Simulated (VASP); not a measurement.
# YFeC4N4 (P-43m) in VASP: further runs

YFeC4N4 is run at these levels: PBE; tasks: single point.

Everything below comes from runs of VASP 6.6.1. Logs are shortened: lines on timing, memory, paths and dates and some standing lists are left out, and cuts for length are marked.

## Step 1: The cell of the first run

It takes space group P-43m (No. 215, cubic). Conventional cell: a = 6.127 Å, b = 6.127 Å, c = 6.127 Å, α = 90.00°, β = 90.00°, γ = 90.00°. Y (site symmetry -43m) has 4 C at 2.11 Å within 2.8 Å. Within 2.7 Å of Fe (site symmetry -43m) lie 4 N at 2.03 Å. Within 1.6 Å of C (site symmetry 3m) lie 1 N at 1.17 Å. N (site symmetry 3m) has 1 C at 1.17 Å within 1.6 Å.

## Step 2: Single point, PBE, collinear spin, ferromagnetic start

INCAR reads:

```
SYSTEM = YFeC4N4
  PREC = Accurate
  ENCUT = 520
  EDIFF = 1E-6
  ISMEAR = 0
  SIGMA = 0.1
  LREAL = .False.
  LASPH = .True.
  NELM = 150
  ALGO = Normal
  ISIF = 2
  LWAVE = .False.
  LCHARG = .True.
  ISPIN = 2
  MAGMOM = 0 4 0 0 0 0 0 0 0 0
  LORBIT = 11
  LMAXMIX = 4
  GGA = PE
  LELF = .True.
  LVHAR = .True.
  NBANDS = 42
```

KPOINTS reads:

```
Automatic mesh
0
Gamma
  4 4 4
  0 0 0
```

POSCAR reads:

```
YFeC4N4
1.0
    6.1268410600      0.0000000000      0.0000000000
    0.0000000000      6.1268410600      0.0000000000
    0.0000000000      0.0000000000      6.1268410600
Y Fe C N
1 1 4 4
Direct
    0.0000000000      0.0000000000      0.0000000000
    0.5000000000      0.5000000000      0.5000000000
    0.1984545800      0.1984545800      0.1984545800
    0.1984545800      0.8015454200      0.8015454200
    0.8015454200      0.1984545800      0.8015454200
    0.8015454200      0.8015454200      0.1984545800
    0.3087071200      0.3087071200      0.3087071200
    0.3087071200      0.6912928800      0.6912928800
    0.6912928800      0.3087071200      0.6912928800
    0.6912928800      0.6912928800      0.3087071200
```

Potentials or basis: VASP PAW PBE potentials, release 64 (Y_sv, Fe, C, N).

Run with:

```sh
$ cat potpaw_PBE.64/Y_sv/POTCAR potpaw_PBE.64/Fe/POTCAR potpaw_PBE.64/C/POTCAR potpaw_PBE.64/N/POTCAR > POTCAR
$ mpirun -np 1 vasp_std > vasp.out
```

OUTCAR:

```text
SYSTEM = YFeC4N4
   PREC = Accurate
   ENCUT = 520
   EDIFF = 1E-6
   ISMEAR = 0
   LREAL = .False.
   LASPH = .True.
   NELM = 150
   ISIF = 2
   ISPIN = 2
   LORBIT = 11
   GGA = PE

 ion  position               nearest neighbor table
   1  0.000  0.000  0.000-   3 2.11   4 2.11   5 2.11   6 2.11
   2  0.500  0.500  0.500-   7 2.03   8 2.03   9 2.03  10 2.03
   3  0.198  0.198  0.198-   7 1.17   1 2.11
   4  0.198  0.802  0.802-   8 1.17   1 2.11
   5  0.802  0.198  0.802-   9 1.17   1 2.11
   6  0.802  0.802  0.198-  10 1.17   1 2.11
   7  0.309  0.309  0.309-   3 1.17   2 2.03
   8  0.309  0.691  0.691-   4 1.17   2 2.03
   9  0.691  0.309  0.691-   5 1.17   2 2.03
  10  0.691  0.691  0.309-   6 1.17   2 2.03

  LATTYP: Found a simple cubic cell.
 ALAT       =     6.1268410600

  Lattice vectors:

 A1 = (   6.1268410600,   0.0000000000,   0.0000000000)
 A2 = (   0.0000000000,   6.1268410600,   0.0000000000)
 A3 = (   0.0000000000,   0.0000000000,   6.1268410600)

Analysis of symmetry for initial positions (statically):
=====================================================================
 Subroutine PRICEL returns:
 Original cell was already a primitive cell.

 Routine SETGRP: Setting up the symmetry group for a
 simple cubic supercell.

 Subroutine GETGRP returns: Found 24 space group operations
 (whereof 24 operations were pure point group operations)
 out of a pool of 48 trial point group operations.

The static configuration has the point symmetry T_d .

Analysis of symmetry for dynamics (positions and initial velocities):
=====================================================================
 Subroutine PRICEL returns:
 Original cell was already a primitive cell.

 Routine SETGRP: Setting up the symmetry group for a
 simple cubic supercell.

 Subroutine GETGRP returns: Found 24 space group operations
 (whereof 24 operations were pure point group operations)
 out of a pool of 48 trial point group operations.

The dynamic configuration has the point symmetry T_d .

Analysis of structural, dynamic, and magnetic symmetry:
=====================================================================
 Subroutine PRICEL returns:
 Original cell was already a primitive cell.

 Routine SETGRP: Setting up the symmetry group for a
 simple cubic supercell.

 Subroutine GETGRP returns: Found 24 space group operations
 (whereof 24 operations were pure point group operations)
 out of a pool of 48 trial point group operations.

The overall configuration has the point symmetry T_d .

 Subroutine INISYM returns: Found 24 space group operations
 (whereof 24 operations are pure point group operations),
 and found     1 'primitive' translations

----------------------------------------------------------------------------------------

                                     Primitive cell

  volume of cell :     229.9905

  direct lattice vectors                    reciprocal lattice vectors
     6.126841060  0.000000000  0.000000000     0.163216246  0.000000000  0.000000000
     0.000000000  6.126841060  0.000000000     0.000000000  0.163216246  0.000000000
     0.000000000  0.000000000  6.126841060     0.000000000  0.000000000  0.163216246

  length of vectors
     6.126841060  6.126841060  6.126841060     0.163216246  0.163216246  0.163216246

  position of ions in fractional coordinates (direct lattice)
     0.000000000  0.000000000  0.000000000
     0.500000000  0.500000000  0.500000000
     0.198454580  0.198454580  0.198454580
     0.198454580  0.801545420  0.801545420
     0.801545420  0.198454580  0.801545420
     0.801545420  0.801545420  0.198454580
[... 60 lines left out ...]
   dimension x,y,z NGXF=    96 NGYF=   96 NGZF=   96
   ions per type =               1   1   4   4
   NGX,Y,Z   is equivalent  to a cutoff of  13.02, 13.02, 13.02 a.u.
   NGXF,Y,Z  is equivalent  to a cutoff of  26.05, 26.05, 26.05 a.u.
 SYSTEM =  YFeC4N4
   PREC   = accura    normal or accurate (medium, high low for compatibility)
   ISTART =      0    job   : 0-new  1-cont  2-samecut
   ICHARG =      2    charge: 1-file 2-atom 10-const
   ISPIN  =      2    spin polarized calculation?
   LNONCOLLINEAR =      F non collinear calculations
   LSORBIT =      F    spin-orbit coupling
   LASPH  =      T    aspherical Exc in radial PAW
   ENCUT  =  520.0 eV  38.22 Ry    6.18 a.u.  11.39 11.39 11.39*2*pi/ulx,y,z
   NELM   =    150;   NELMIN=  2; NELMDL= -5     # of ELM steps
   EDIFF  = 0.1E-05   stopping-criterion for ELM
   LREAL  =      F    real-space projection
   EDIFFG = 0.1E-04   stopping-criterion for IOM
   NSW    =      0    number of steps for IOM
   IBRION =     -1    ionic relax: 0-MD 1-quasi-New 2-CG
   NFREE  =      0    steps in history (QN), initial steepest desc. (CG)
   ISIF   =      2    stress and relaxation
   ISYM   =      2    0-nonsym 1-usesym 2-fastsym
   POTIM  = 0.5000    time-step for ionic-motion
   TEBEG  =    0.0;   TEEND  =   0.0 temperature during run
   PSTRESS=    0.0 pullay stress
   NELECT =      55.0000    total number of electrons
   NUPDOWN=      -1.0000    fix difference up-down
   EMIN   =  10.00;   EMAX   =-10.00  energy-range for DOS
   EFERMI =   0.00;   METHOD = LEGACY
   ISMEAR =     0;   SIGMA  =   0.10  broadening in eV -4-tet -1-fermi 0-gaus
   EFERMI_NEDOS =   21; number of points for ismear=-14 and -15
   IALGO  =     38    algorithm
   IMIX   =      4    mixing-type and parameters
     AMIX     =   0.40;   BMIX     =  1.00
     AMIX_MAG =   1.60;   BMIX_MAG =  1.00
  volume/ion in A,a.u.               =      23.00       155.21
  Fermi-wavevector in a.u.,A,eV,Ry     =   1.016153  1.920251 14.048926  1.032567
  Thomas-Fermi vector in A             =   2.149480
   LORBIT       =     11    0 simple, 1 ext, 2 COOP (PROOUT), +10 PAW based schemes
   GGA     = PE    functional components
   LHFCALC =     F    Hartree Fock is set to
   AEXX    =    0.0000 exact exchange contribution
   IVDW    =     0    specifies the selected vdW correction
   LEPSILON=     F    determine dielectric tensor
   LRPA    =     F    only Hartree local field effects (RPA)
 spin polarized calculation
 Gauss-broadening in eV      SIGMA  =   0.10
  energy-cutoff  :      520.00
  volume of cell :      229.99
 maximum number of plane-waves:      6217
 NGX is ok and might be reduce to    48

 number of electron      54.9999982 magnetization       3.0003142

 Free energy of the ion-electron system (eV)
  ---------------------------------------------------
  ext. energy  EPLUGINS =         0.00000000
  ---------------------------------------------------
  free energy    TOTEN  =       -81.01692894 eV

  energy without entropy =      -81.01646676  energy(sigma->0) =      -81.01669785

 E-fermi :   0.0916     XC(G=0):  -6.8176

 val. band max:       -0.0652592585   @ k =   0.5000   0.0000   0.0000
 cond. band min:       0.2340950414   @ k =   0.5000   0.5000   0.0000
 fundamental gap:      0.2993542998
 Fermi energy:         0.0915720471

 spin component 1

 k-point     1 :       0.0000    0.0000    0.0000
  band No.  band energies     occupation
      1     -41.9263      1.00000
      2     -22.3357      1.00000
      3     -22.3357      1.00000
      4     -22.3357      1.00000
      5     -18.8715      1.00000
      6     -18.7595      1.00000
[... 409 lines left out ...]
     38       5.5118      0.00000
     39       5.5118      0.00000
 Fermi energy:         0.0915720471

 spin component 2

 k-point     1 :       0.0000    0.0000    0.0000
  band No.  band energies     occupation
      1     -41.9571      1.00000
      2     -22.3755      1.00000
      3     -22.3755      1.00000
      4     -22.3755      1.00000
      5     -18.8514      1.00000
      6     -18.7407      1.00000
[... 409 lines left out ...]
     38       5.7609      0.00000
     39       5.7610      0.00000
 [bands above 39 left out]

------------------------ aborting loop because EDIFF is reached ----------------------------------------

  FORCE on cell =-STRESS in cart. coord.  units (eV):
  Direction    XX          YY          ZZ          XY          YZ          ZX
  --------------------------------------------------------------------------------------
  -------------------------------------------------------------------------------------
  Total       10.7777194     10.7777194     10.7777194      0.0000000      0.0000000     -0.0000000
  in kB       75.0805787     75.0805787     75.0805787      0.0000000      0.0000000     -0.0000000
  external PRESSURE =      75.0805787 kB  Pullay stress =       0.0000000 kB

 VOLUME and BASIS-vectors are now :
 -----------------------------------------------------------------------------
  energy-cutoff  :      520.00
  volume of cell :      229.99
      direct lattice vectors                 reciprocal lattice vectors
     6.126841060  0.000000000  0.000000000     0.163216246  0.000000000  0.000000000
     0.000000000  6.126841060  0.000000000     0.000000000  0.163216246  0.000000000
     0.000000000  0.000000000  6.126841060     0.000000000  0.000000000  0.163216246

 POSITION                                       TOTAL-FORCE (eV/Angst)
 -----------------------------------------------------------------------------------
      0.00000      0.00000      0.00000        -0.000000     -0.000000      0.000000
      3.06342      3.06342      3.06342        -0.000000     -0.000000      0.000000
      1.21590      1.21590      1.21590         1.872902      1.872902      1.872902
      1.21590      4.91094      4.91094         1.872902     -1.872902     -1.872902
      4.91094      1.21590      4.91094        -1.872902      1.872902     -1.872902
      4.91094      4.91094      1.21590        -1.872902     -1.872902      1.872902
      1.89140      1.89140      1.89140         1.046692      1.046692      1.046692
      1.89140      4.23544      4.23544         1.046692     -1.046692     -1.046692
      4.23544      1.89140      4.23544        -1.046692      1.046692     -1.046692
      4.23544      4.23544      1.89140        -1.046692     -1.046692      1.046692
 -----------------------------------------------------------------------------------
    total drift:                                0.000000      0.000000      0.000000

  FREE ENERGIE OF THE ION-ELECTRON SYSTEM (eV)
  ---------------------------------------------------
  free  energy   TOTEN  =       -81.0169289352 eV

  energy  without entropy=      -81.0164667568  energy(sigma->0) =      -81.01669785

 total charge

# of ion       s       p       d       f       tot
--------------------------------------------------
    1        2.323   6.733   1.535   0.151  10.741
    2        0.305   0.411   6.177   0.000   6.893
    3        0.987   1.688   0.000   0.000   2.675
    4        0.987   1.688   0.000   0.000   2.675
    5        0.987   1.688   0.000   0.000   2.675
    6        0.987   1.688   0.000   0.000   2.675
    7        1.310   2.551   0.000   0.000   3.861
    8        1.310   2.551   0.000   0.000   3.861
    9        1.310   2.551   0.000   0.000   3.861
   10        1.310   2.551   0.000   0.000   3.861
--------------------------------------------------
tot         11.818  24.099   7.712   0.151  43.780

 magnetization (x)

# of ion       s       p       d       f       tot
--------------------------------------------------
    1       -0.000  -0.006  -0.061   0.000  -0.067
    2        0.015   0.063   2.819   0.000   2.897
    3        0.002   0.011   0.000   0.000   0.013
    4        0.002   0.011   0.000   0.000   0.013
    5        0.002   0.011   0.000   0.000   0.013
    6        0.002   0.011   0.000   0.000   0.013
    7        0.003  -0.009   0.000   0.000  -0.006
    8        0.003  -0.009   0.000   0.000  -0.006
    9        0.003  -0.009   0.000   0.000  -0.006
   10        0.003  -0.009   0.000   0.000  -0.006
--------------------------------------------------
tot          0.036   0.065   2.758   0.000   2.859
```

It took 11 min on 1 thread of Intel Xeon (Emerald Rapids), shared host; peak memory 0.51 GiB.

Results:

```
Free energy                                           : -81.0169 eV
Pressure                                              : 7.5 GPa
Largest force                                         : 3.244 eV/Å
Band gap on the k mesh                                : 0.30 eV (least direct gap 0.31 eV)
Net moment                                            : 3.00 μB per cell
Site moments                                          : Y -0.07; Fe +2.90; C +0.01; N -0.01 μB
Valence electrons inside the program's atomic spheres : Y 10.74; Fe 6.89; C 2.67; N 3.86
```

Forces in eV/Å, atoms in the order of the input:
```
Y    0.000  0.000  0.000
Fe   0.000  0.000  0.000
C    1.873  1.873  1.873
C    1.873 -1.873 -1.873
C   -1.873  1.873 -1.873
C   -1.873 -1.873  1.873
N    1.047  1.047  1.047
N    1.047 -1.047 -1.047
N   -1.047  1.047 -1.047
N   -1.047 -1.047  1.047
```

Levels at points of the mesh, in eV from the valence-band top:
Spin up:
```
           k point  band 26  band 27  band 28  band 29  band 30  band 31  band 32  band 33
(0.00, 0.00, 0.00)    -1.85    -1.59    -1.59    -1.59     1.11     1.11     1.47     1.47
(0.50, 0.00, 0.00)    -1.69    -1.68    -1.64    -1.64     0.97     0.99     1.69     1.87
(0.50, 0.50, 0.00)    -1.70    -1.68    -1.60    -1.60     0.94     1.06     1.83     1.83
(0.50, 0.50, 0.50)    -1.82    -1.57    -1.57    -1.57     1.16     1.16     1.76     1.76
```
Spin down:
```
           k point  band 24  band 25  band 26  band 27  band 28  band 29
(0.00, 0.00, 0.00)    -4.47    -0.44    -0.44     0.72     0.73     0.73
(0.50, 0.00, 0.00)    -4.46    -0.23     0.00     0.36     0.93     0.96
(0.50, 0.50, 0.00)    -4.59    -0.15    -0.01     0.30     1.00     1.22
(0.50, 0.50, 0.50)    -4.59    -0.41    -0.41     1.04     1.05     1.05
```

Caveat: the cell stands under pressure; a cell with one magnetic atom can't hold antiferromagnetic order, which such compounds often take; forces of over 1 eV/Å act on the atoms, so gaps and moduli don't describe the material at rest.

## Step 3: Single point, PBE, collinear spin, ferromagnetic start

This run uses another cell than the first one, of 25.10 Å³/atom.

INCAR reads:

```
SYSTEM = YFeC4N4
PREC = Accurate
ENCUT = 520
EDIFF = 1E-7
ISMEAR = 0
SIGMA = 0.1
LREAL = .FALSE.
LASPH = .TRUE.
NELM = 150
ALGO = Normal
ISIF = 2
LWAVE = .FALSE.
LCHARG = .FALSE.
ISPIN = 2
MAGMOM = 0 4 0 0 0 0 0 0 0 0
LORBIT = 11
LMAXMIX = 4
GGA = PE
NBANDS = 42
```

KPOINTS reads:

```
Automatic mesh
0
G
  4 4 4
  0 0 0
```

POSCAR reads:

```
YFeC4N4
1.0
    6.3081983494      0.0000000000      0.0000000000
    0.0000000000      6.3081983494      0.0000000000
    0.0000000000      0.0000000000      6.3081983494
Y Fe C N
1 1 4 4
Direct
    0.0000000000      0.0000000000      0.0000000000
    0.5000000000      0.5000000000      0.5000000000
    0.2176721774      0.2176721774      0.2176721774
    0.2176721774      0.7823278226      0.7823278226
    0.7823278226      0.2176721774      0.7823278226
    0.7823278226      0.7823278226      0.2176721774
    0.3252170682      0.3252170682      0.3252170682
    0.3252170682      0.6747829318      0.6747829318
    0.6747829318      0.3252170682      0.6747829318
    0.6747829318      0.6747829318      0.3252170682
```

Potentials or basis: VASP PAW PBE potentials, release 64 (Y_sv, Fe, C, N).

Run with:

```sh
$ cat potpaw_PBE.64/Y_sv/POTCAR potpaw_PBE.64/Fe/POTCAR potpaw_PBE.64/C/POTCAR potpaw_PBE.64/N/POTCAR > POTCAR
$ mpirun -np 1 vasp_std > vasp.out
```

Wall time 8.9 min (1 thread of Intel Xeon (Emerald Rapids), shared host); peak memory 0.52 GiB.

Results (log left out):

- Free energy: -83.2352 eV
- Pressure: 0.7 GPa
- Largest force: 0.365 eV/Å
- Band gap on the k mesh: 0.37 eV
- Net moment: 3.00 μB per cell
- Site moments: Y -0.06; Fe +2.70; C +0.03; N -0.01 μB
- Valence electrons inside the program's atomic spheres: Y 9.53; Fe 7.23; C 2.60; N 3.88

Forces in eV/Å, atoms in the order of the input:
```
Y    0.000  0.000  0.000
Fe   0.000  0.000  0.000
C   -0.210 -0.210 -0.210
C   -0.210  0.210  0.210
C    0.210 -0.210  0.210
C    0.210  0.210 -0.210
N    0.159  0.159  0.159
N    0.159 -0.159 -0.159
N   -0.159  0.159 -0.159
N   -0.159 -0.159  0.159
```

Levels at points of the mesh, in eV from the valence-band top:
Spin up:
```
           k point  band 25  band 26  band 27  band 28  band 29  band 30  band 31  band 32  band 33  band 34
(0.00, 0.00, 0.00)    -1.67    -1.67    -1.17    -1.17    -1.17     1.16     1.16     1.57     1.57     1.57
(0.50, 0.00, 0.00)    -1.60    -1.50    -1.24    -1.18    -1.18     0.98     1.11     1.64     1.86     1.86
(0.50, 0.50, 0.00)    -1.56    -1.48    -1.28    -1.15    -1.15     1.07     1.14     1.70     1.70     2.02
(0.50, 0.50, 0.50)    -1.59    -1.59    -1.16    -1.16    -1.16     1.27     1.27     1.70     1.70     1.70
```
Spin down:
```tsv
k point	band 22	band 23	band 24	band 25	band 26	band 27	band 28	band 29	band 30	band 31
(0.00, 0.00, 0.00)	-4.48	-4.48	-4.48	-0.42	-0.41	0.80	0.80	0.80	1.48	1.48
(0.50, 0.00, 0.00)	-4.68	-4.44	-4.44	-0.24	-0.01	0.48	0.93	1.02	1.03	1.87
(0.50, 0.50, 0.00)	-4.51	-4.51	-4.47	-0.15	0.00	0.37	1.09	1.22	1.22	1.86
(0.50, 0.50, 0.50)	-4.39	-4.39	-4.39	-0.31	-0.31	1.00	1.00	1.00	1.54	1.54
```

Caveat: a cell with one magnetic atom can't hold antiferromagnetic order, which such compounds often take. A k mesh can miss the band edges.
